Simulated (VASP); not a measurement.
# LiCoAs (P4/nmm) in VASP: further runs, part 2 of 3

VASP 6.6.1.

### 3 Electric field gradients, LDA

The input, INCAR:

```
SYSTEM = LiCoAs
PREC = Accurate
ENCUT = 520
EDIFF = 1E-8
ISMEAR = -1
SIGMA = 0.1
LREAL = .FALSE.
LASPH = .TRUE.
NELM = 100
ALGO = Normal
ISIF = 2
LWAVE = .FALSE.
LCHARG = .FALSE.
GGA = CA
LEFG = .TRUE.
NBANDS = 26
```

The input, KPOINTS:

```
Automatic mesh
0
G
  8 8 5
  0 0 0
```

The input, POSCAR:

```
LiCoAs
1.0
    3.6578597745      0.0000000000      0.0000000000
    0.0000000000      3.6578597745      0.0000000000
    0.0000000000      0.0000000000      6.0388986993
Li Co As
2 2 2
Direct
    0.0000000000      0.5000000000      0.6708414200
    0.5000000000      0.0000000000      0.3291585800
    0.5000000000      0.5000000000      0.0000000000
    0.0000000000      0.0000000000      0.0000000000
    0.5000000000      0.0000000000      0.7721379400
    0.0000000000      0.5000000000      0.2278620600
```

Potentials or basis: VASP PAW LDA potentials, release 64 (Li_sv, Co, As).

Started as:

```
$ cat potpaw_LDA.64/Li_sv/POTCAR potpaw_LDA.64/Co/POTCAR potpaw_LDA.64/As/POTCAR > POTCAR
$ mpirun -np 1 vasp_std > vasp.out
```

OUTCAR:

```text
SYSTEM = LiCoAs
   PREC = Accurate
   ENCUT = 520
   EDIFF = 1E-8
   ISMEAR = -1
   LREAL = .FALSE.
   LASPH = .TRUE.
   NELM = 100
   ISIF = 2
   GGA = CA

 ion  position               nearest neighbor table
   1  0.000  0.500  0.671-   5 2.66   5 2.66   5 2.66   5 2.66   6 2.68   3 2.70   3 2.70   4 2.70
                             4 2.70
   2  0.500  0.000  0.329-   6 2.66   6 2.66   6 2.66   6 2.66   5 2.68   3 2.70   4 2.70   4 2.70
                             3 2.70
   3  0.500  0.500  0.000-   5 2.29   6 2.29   5 2.29   6 2.29   4 2.59   4 2.59   4 2.59   4 2.59
                             1 2.70   2 2.70   2 2.70   1 2.70
   4  0.000  0.000  0.000-   5 2.29   6 2.29   6 2.29   5 2.29   3 2.59   3 2.59   3 2.59   3 2.59
                             2 2.70   1 2.70   2 2.70   1 2.70
   5  0.500  0.000  0.772-   3 2.29   4 2.29   3 2.29   4 2.29   1 2.66   1 2.66   1 2.66   1 2.66
                             2 2.68
   6  0.000  0.500  0.228-   3 2.29   4 2.29   4 2.29   3 2.29   2 2.66   2 2.66   2 2.66   2 2.66
                             1 2.68

  LATTYP: Found a simple tetragonal cell.
 ALAT       =     3.6578597745
 C/A-ratio  =     1.6509377263

  Lattice vectors:

 A1 = (   3.6578597745,   0.0000000000,   0.0000000000)
 A2 = (   0.0000000000,   3.6578597745,   0.0000000000)
 A3 = (   0.0000000000,   0.0000000000,   6.0388986993)

Analysis of symmetry for initial positions (statically):
=====================================================================
 Subroutine PRICEL returns:
 Original cell was already a primitive cell.

 Routine SETGRP: Setting up the symmetry group for a
 simple tetragonal supercell.

 Subroutine GETGRP returns: Found 16 space group operations
 (whereof  8 operations were pure point group operations)
 out of a pool of 16 trial point group operations.

The static configuration has the point symmetry D_2d.
 The point group associated with its full space group is D_4h.

Analysis of symmetry for dynamics (positions and initial velocities):
=====================================================================
 Subroutine PRICEL returns:
 Original cell was already a primitive cell.

 Routine SETGRP: Setting up the symmetry group for a
 simple tetragonal supercell.

 Subroutine GETGRP returns: Found 16 space group operations
 (whereof  8 operations were pure point group operations)
 out of a pool of 16 trial point group operations.

The dynamic configuration has the point symmetry D_2d.
 The point group associated with its full space group is D_4h.

 Subroutine INISYM returns: Found 16 space group operations
 (whereof  8 operations are pure point group operations),
 and found     1 'primitive' translations

----------------------------------------------------------------------------------------

                                     Primitive cell

  volume of cell :      80.8001

  direct lattice vectors                    reciprocal lattice vectors
     3.657859774  0.000000000  0.000000000     0.273383908  0.000000000  0.000000000
     0.000000000  3.657859774  0.000000000     0.000000000  0.273383908  0.000000000
     0.000000000  0.000000000  6.038898699     0.000000000  0.000000000  0.165593107

  length of vectors
     3.657859774  3.657859774  6.038898699     0.273383908  0.273383908  0.165593107
[... 117 lines left out ...]
   IVDW    =     0    specifies the selected vdW correction
   LEPSILON=     F    determine dielectric tensor
   LRPA    =     F    only Hartree local field effects (RPA)
 non-spin polarized calculation
  energy-cutoff  :      520.00
  volume of cell :       80.80
 maximum number of plane-waves:      2228
 NGX is ok and might be reduce to    28
   NGX = 13   NGY = 13   NGZ = 23

 number of electron      33.9999980 magnetization

 Free energy of the ion-electron system (eV)
  ---------------------------------------------------
  ext. energy  EPLUGINS =         0.00000000
  ---------------------------------------------------
  free energy    TOTEN  =       -34.70832066 eV

  energy without entropy =      -34.57782402  energy(sigma->0) =      -34.64307234

 E-fermi :   6.6086     XC(G=0): -10.9221

 val. band max:        6.5904428678   @ k =   0.3750   0.1250   0.0000
 cond. band min:       6.6565268415   @ k =   0.3750   0.0000   0.0000
 fundamental gap:      0.0660839737
 Fermi energy:         6.6086420390

 k-point     1 :       0.0000    0.0000    0.0000
  band No.  band energies     occupation
      1     -38.6131      2.00000
      2     -38.6066      2.00000
      3      -6.6293      2.00000
      4      -4.9258      2.00000
      5       0.4216      2.00000
      6       1.9489      2.00000
[... 685 lines left out ...]
     25      13.2291      0.00000
     26      13.2291      0.00000

 [... further k-points ...]

------------------------ aborting loop because EDIFF is reached ----------------------------------------

  FORCE on cell =-STRESS in cart. coord.  units (eV):
  Direction    XX          YY          ZZ          XY          YZ          ZX
  --------------------------------------------------------------------------------------
  -------------------------------------------------------------------------------------
  Total        0.3080436      0.3080436     -0.3946064      0.0000000      0.0000000      0.0000000
  in kB        6.1081673      6.1081673     -7.8246122      0.0000000      0.0000000      0.0000000
  external PRESSURE =       1.4639075 kB  Pullay stress =       0.0000000 kB

 VOLUME and BASIS-vectors are now :
 -----------------------------------------------------------------------------
  energy-cutoff  :      520.00
  volume of cell :       80.80
      direct lattice vectors                 reciprocal lattice vectors
     3.657859774  0.000000000  0.000000000     0.273383908  0.000000000  0.000000000
     0.000000000  3.657859774  0.000000000     0.000000000  0.273383908  0.000000000
     0.000000000  0.000000000  6.038898699     0.000000000  0.000000000  0.165593107

 POSITION                                       TOTAL-FORCE (eV/Angst)
 -----------------------------------------------------------------------------------
      0.00000      1.82893      4.05114        -0.000000      0.000000     -0.032929
      1.82893      0.00000      1.98776         0.000000      0.000000      0.032929
      1.82893      1.82893      0.00000        -0.000000      0.000000      0.000000
      0.00000      0.00000      0.00000         0.000000      0.000000      0.000000
      1.82893      0.00000      4.66286         0.000000     -0.000000     -0.172728
      0.00000      1.82893      1.37604         0.000000      0.000000      0.172728
 -----------------------------------------------------------------------------------
    total drift:                                0.000000      0.000000     -0.000000

  FREE ENERGIE OF THE ION-ELECTRON SYSTEM (eV)
  ---------------------------------------------------
  free  energy   TOTEN  =       -34.7083206567 eV

  energy  without entropy=      -34.5778240161  energy(sigma->0) =      -34.64307234

 Electric field gradients (V/A^2)
---------------------------------------------------------------------
 ion       V_xx      V_yy      V_zz      V_xy      V_xz      V_yz
---------------------------------------------------------------------
   1       0.370     0.370    -0.741    -0.000    -0.000    -0.000
   2       0.370     0.370    -0.741     0.000     0.000     0.000
   3      -1.052    -1.052     2.104    -0.000    -0.000    -0.000
   4      -1.052    -1.052     2.104    -0.000    -0.000    -0.000
   5      25.229    25.229   -50.459     0.000     0.000     0.000
   6      25.229    25.229   -50.459    -0.000     0.000     0.000
---------------------------------------------------------------------

 Electric field gradients after diagonalization (V/A^2)
 (convention: |V_zz| > |V_xx| > |V_yy|)
----------------------------------------------------------------------
 ion       V_xx      V_yy      V_zz     asymmetry (V_yy - V_xx)/ V_zz
----------------------------------------------------------------------
   1       0.370     0.370    -0.741       0.000
   2       0.370     0.370    -0.741       0.000
   3      -1.052    -1.052     2.104       0.000
   4      -1.052    -1.052     2.104       0.000
   5      25.229    25.229   -50.459       0.000
   6      25.229    25.229   -50.459       0.000
----------------------------------------------------------------------

           NMR quadrupolar parameters

 Cq : quadrupolar parameter    Cq=e*Q*V_zz/h
 eta: asymmetry parameters     (V_yy - V_xx)/ V_zz
 Q  : nuclear electric quadrupole moment in mb (millibarn)
----------------------------------------------------------------------
 ion       Cq(MHz)       eta       Q (mb)
----------------------------------------------------------------------
   1      -0.002       0.000       1.000
   2      -0.002       0.000       1.000
   3       0.005       0.000       1.000
   4       0.005       0.000       1.000
   5      -0.122       0.000       1.000
   6      -0.122       0.000       1.000
----------------------------------------------------------------------
```

Run time: 2 min. Hardware: 1 thread of Intel Xeon 8259CL, shared host; peak memory 0.22 GiB.

What came out:

```
Free energy                             : -34.7083 eV
Largest force                           : 0.173 eV/Å
Band gap on the k mesh                  : zero (bands 17 and 18 overlap by 1.94 eV)
Largest electric field gradient by atom : Li -0.7; Co +2.1; As -50.5 V/Å²
```

Forces in eV/Å, atoms in the order of the input:
```
Li   0.000  0.000 -0.033
Li   0.000  0.000  0.033
Co   0.000  0.000  0.000
Co   0.000  0.000  0.000
As   0.000  0.000 -0.173
As   0.000  0.000  0.173
```

Electric field gradients, principal values (V/Å²):
| atom | least | middle | greatest (by size) |
| --- | --- | --- | --- |
| 1 Li | 0.370 | 0.370 | -0.741 |
| 2 Li | 0.370 | 0.370 | -0.741 |
| 3 Co | -1.052 | -1.052 | 2.104 |
| 4 Co | -1.052 | -1.052 | 2.104 |
| 5 As | 25.229 | 25.229 | -50.459 |
| 6 As | 25.229 | 25.229 | -50.459 |

Caveat: the cutoff is under 1.25 times the usual one of these potentials, so pressure, stress and relaxed cells hold a basis-set (Pulay) error; without QUAD_EFG the Cq values of the log hold for a quadrupole moment of 1 mb, not for the nuclei; the run has no spin polarisation. Spin polarisation is off, so any magnetic state and its effect on volume and gap are missing.

### 4 Electric field gradients, LDA (14.31 Å³/atom)

This run uses another cell than the first one, of 14.31 Å³/atom.

The input, INCAR:

```
  ALGO = Normal
  EDIFF = 1E-8
  ENCUT = 520
  ISIF = 2
  ISMEAR = -1
  LASPH = T
  LCHARG = F
  LEFG = T
  LREAL = F
  LWAVE = F
  NBANDS = 26
  NELM = 60
  PREC = Accurate
  SIGMA = 0.05
```

The input, KPOINTS:

```
k-points
0
Gamma
  8 8 5
```

POSCAR, as its differences from that of step 3:

```diff
@@ -2,5 +2,5 @@
 1.0
-    3.6578597745      0.0000000000      0.0000000000
-    0.0000000000      3.6578597745      0.0000000000
-    0.0000000000      0.0000000000      6.0388986993
+    3.7325305027      0.0000000000      0.0000000000
+    0.0000000000      3.7325305027      0.0000000000
+    0.0000000000      0.0000000000      6.1621754215
 Li Co As
```

Potentials or basis: VASP PAW LDA potentials, release 64 (Li_sv, Co, As).

Started as:

```
$ cat potpaw_LDA.64/Li_sv/POTCAR potpaw_LDA.64/Co/POTCAR potpaw_LDA.64/As/POTCAR > POTCAR
$ mpirun -np 1 vasp_std > vasp.out
```

OUTCAR:

```text
EDIFF = 1E-8
   ENCUT = 520
   ISIF = 2
   ISMEAR = -1
   LASPH = T
   LREAL = F
   NELM = 60
   PREC = Accurate

 ion  position               nearest neighbor table
   1  0.000  0.500  0.671-   5 2.71   5 2.71   5 2.71   5 2.71   6 2.73   3 2.76   3 2.76   4 2.76
                             4 2.76
   2  0.500  0.000  0.329-   6 2.71   6 2.71   6 2.71   6 2.71   5 2.73   3 2.76   4 2.76   4 2.76
                             3 2.76
   3  0.500  0.500  0.000-   5 2.34   6 2.34   5 2.34   6 2.34   4 2.64   4 2.64   4 2.64   4 2.64
                             1 2.76   2 2.76   2 2.76   1 2.76
   4  0.000  0.000  0.000-   5 2.34   6 2.34   6 2.34   5 2.34   3 2.64   3 2.64   3 2.64   3 2.64
                             2 2.76   1 2.76   2 2.76   1 2.76
   5  0.500  0.000  0.772-   3 2.34   4 2.34   3 2.34   4 2.34   1 2.71   1 2.71   1 2.71   1 2.71
[... 948 lines left out ...]
   6      25.540    25.540   -51.079     0.000    -0.000    -0.000
---------------------------------------------------------------------

 Electric field gradients after diagonalization (V/A^2)
 (convention: |V_zz| > |V_xx| > |V_yy|)
----------------------------------------------------------------------
 ion       V_xx      V_yy      V_zz     asymmetry (V_yy - V_xx)/ V_zz
----------------------------------------------------------------------
   1       0.347     0.347    -0.694       0.000
   2       0.347     0.347    -0.694       0.000
   3       0.646     0.646    -1.292       0.000
   4       0.646     0.646    -1.292       0.000
   5      25.540    25.540   -51.079       0.000
   6      25.540    25.540   -51.079       0.000
----------------------------------------------------------------------

           NMR quadrupolar parameters

 Cq : quadrupolar parameter    Cq=e*Q*V_zz/h
 eta: asymmetry parameters     (V_yy - V_xx)/ V_zz
 Q  : nuclear electric quadrupole moment in mb (millibarn)
----------------------------------------------------------------------
 ion       Cq(MHz)       eta       Q (mb)
----------------------------------------------------------------------
   1      -0.002       0.000       1.000
   2      -0.002       0.000       1.000
   3      -0.003       0.000       1.000
   4      -0.003       0.000       1.000
   5      -0.124       0.000       1.000
   6      -0.124       0.000       1.000
----------------------------------------------------------------------
```

Run time: 2.1 min. Hardware: 1 thread of Intel Xeon 8259CL, shared host; peak memory 0.22 GiB.

Results:

- Free energy: -34.5515 eV
- Largest force: 0.547 eV/Å
- Band gap on the k mesh: zero (bands 17 and 18 overlap by 1.79 eV)
- Largest electric field gradient by atom: Li -0.7; Co -1.3; As -51.1 V/Å²

Forces on the atoms (eV/Å):
```
Li   0.000  0.000  0.057
Li   0.000  0.000 -0.057
Co   0.000  0.000  0.000
Co   0.000  0.000  0.000
As   0.000  0.000  0.547
As   0.000  0.000 -0.547
```

Levels at points of the mesh, in eV from the Fermi level:
```csv
k point,band 13,band 14,band 15,band 16,band 17,band 18,band 19,band 20,band 21,band 22
"(0.00, 0.00, 0.00)",-1.49,-0.71,-0.71,-0.64,-0.09,1.22,2.43,2.43,3.11,4.58
"(0.50, 0.00, 0.00)",-1.63,-1.63,-1.44,-1.44,-0.07,-0.07,1.53,1.53,4.48,4.48
"(0.50, 0.50, 0.00)",-2.51,-2.51,-1.24,-1.24,-1.03,-1.03,0.03,0.03,3.14,3.14
```

Electric field gradients, principal values (V/Å²):
```
atom   least  middle  greatest (by size)
1 Li   0.347   0.347              -0.694
2 Li   0.347   0.347              -0.694
3 Co   0.646   0.646              -1.292
4 Co   0.646   0.646              -1.292
5 As  25.540  25.540             -51.079
6 As  25.540  25.540             -51.079
```

Caveat: the cutoff is under 1.25 times the usual one of these potentials, so pressure, stress and relaxed cells hold a basis-set (Pulay) error; without QUAD_EFG the Cq values of the log hold for a quadrupole moment of 1 mb, not for the nuclei; the run has no spin polarisation. Spin polarisation is off, so any magnetic state and its effect on volume and gap are missing.

(Part 2 of 3 ends here.)
